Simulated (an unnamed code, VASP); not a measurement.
## Two plane-wave programs on Ir3Rh2

File INCAR:

```
ALGO = All
EDIFF = 1E-6
ENCUT = 500
GGA = PE
GGA_COMPAT = F
ISEARCH = 1
ISIF = 2
ISMEAR = 0
KPAR = 4
LASPH = T
LCHARG = T
LREAL = F
LVHAR = T
LWAVE = F
NBANDS = 68
NELM = 300
PREC = Accurate
SIGMA = 0.2
```

File KPOINTS:

```
k-points
0
Gamma
  12 12 1
```

POSCAR

```
Ir3Rh2
1.0
    2.7399670918      0.0000000289      0.0000000000
   -1.3699835709      2.3728810926      0.0000000000
    0.0000000000      0.0000000000     22.1164521000
Ir Rh
6 4
Direct
    0.3333333333      0.6666666667      0.7500000000
    0.3333333333      0.6666666667      0.1495550000
    0.3333333333      0.6666666667      0.3504450000
    0.6666666667      0.3333333333      0.8504450000
    0.6666666667      0.3333333333      0.2500000000
    0.6666666667      0.3333333333      0.6495550000
    0.3333333333      0.6666666667      0.9499670000
    0.3333333333      0.6666666667      0.5500330000
    0.6666666667      0.3333333333      0.0500330000
    0.6666666667      0.3333333333      0.4499670000
```

Input for the unnamed code:

```yaml
crystal:
  lattice:
    - [2.7399670918, 2.89e-08, 0.0]
    - [-1.3699835709, 2.3728810926, 0.0]
    - [0.0, 0.0, 22.1164521]
  atoms:
    - { symbol: Ir, position: [0.3333333333, 0.6666666667, 0.75] }
    - { symbol: Ir, position: [0.3333333333, 0.6666666667, 0.149555] }
    - { symbol: Ir, position: [0.3333333333, 0.6666666667, 0.350445] }
    - { symbol: Ir, position: [0.6666666667, 0.3333333333, 0.850445] }
    - { symbol: Ir, position: [0.6666666667, 0.3333333333, 0.25] }
    - { symbol: Ir, position: [0.6666666667, 0.3333333333, 0.649555] }
    - { symbol: Rh, position: [0.3333333333, 0.6666666667, 0.949967] }
    - { symbol: Rh, position: [0.3333333333, 0.6666666667, 0.550033] }
    - { symbol: Rh, position: [0.6666666667, 0.3333333333, 0.050033] }
    - { symbol: Rh, position: [0.6666666667, 0.3333333333, 0.449967] }
basis:
  ecutwfc: 420
kpoints:
  mp_grid: { grid: [12, 12, 1] }
hamiltonian:
  xc: pbe
scf:
  occupations: { method: gaussian, width: 0.2 }
  lower_state_search: "off"
output:
  forces: true
  stress: true
  eigenvalues: true
```

Alike in both runs: task single point; functional PBE; k mesh 12 × 12 × 1; occupations gaussian, width 0.2 eV; no spin polarisation.

```csv
,VASP,unnamed code
version,VASP 6.6.1,unnamed code
potentials or method,"VASP PAW PBE potentials, release 64 (Ir, Rh_pv)","scalar-relativistic, plane waves, PAW"
plane-wave cutoff (eV),500,420
valence electrons in the cell,114,170
```

|  | VASP | unnamed code | unnamed code less VASP |
| --- | --- | --- | --- |
| gap on the k mesh at the Fermi level (eV) | none | none | - |
| pressure (GPa) | 0.7 | 0.4 | -0.31 |
| traceless stress, the component that is largest in VASP (GPa) | 1.18 | 1.17 | -0.015 |
| rms of the force components (eV/Å) | 0.004 | 0.008 | +0.0034 |

Atom by atom the forces differ by 0.008 eV/Å (rms over components). A gap of «none» marks a metal or a gap that the smearing closes. VASP's potentials hold 114 valence electrons a cell and the unnamed code's 170, so a difference there can come from the potentials and not from the codes.

Neither program's run includes spin-orbit coupling.

Time and hardware:

|  | unnamed code | VASP |
| --- | --- | --- |
| wall time | 2.7 s | not given |
| run on | 4 threads | 4 cores (one MPI rank each) |
| processor | Arm Neoverse V2 | Intel Xeon Platinum 8124M (Skylake/Cascade Lake) |
| launch command | `dft run input.yaml --threads 4 --pin off --max-ram 8192MiB --backend cpu --events-out ev --progress --plain --runs-dir out` | `mpirun -np 4 vasp_std > vasp.out` |

Each run was timed once on a host shared with other jobs, which can slow it. A run may also have computed things that aren't shown. The unnamed code was a development build. These times show the scale of the cost.
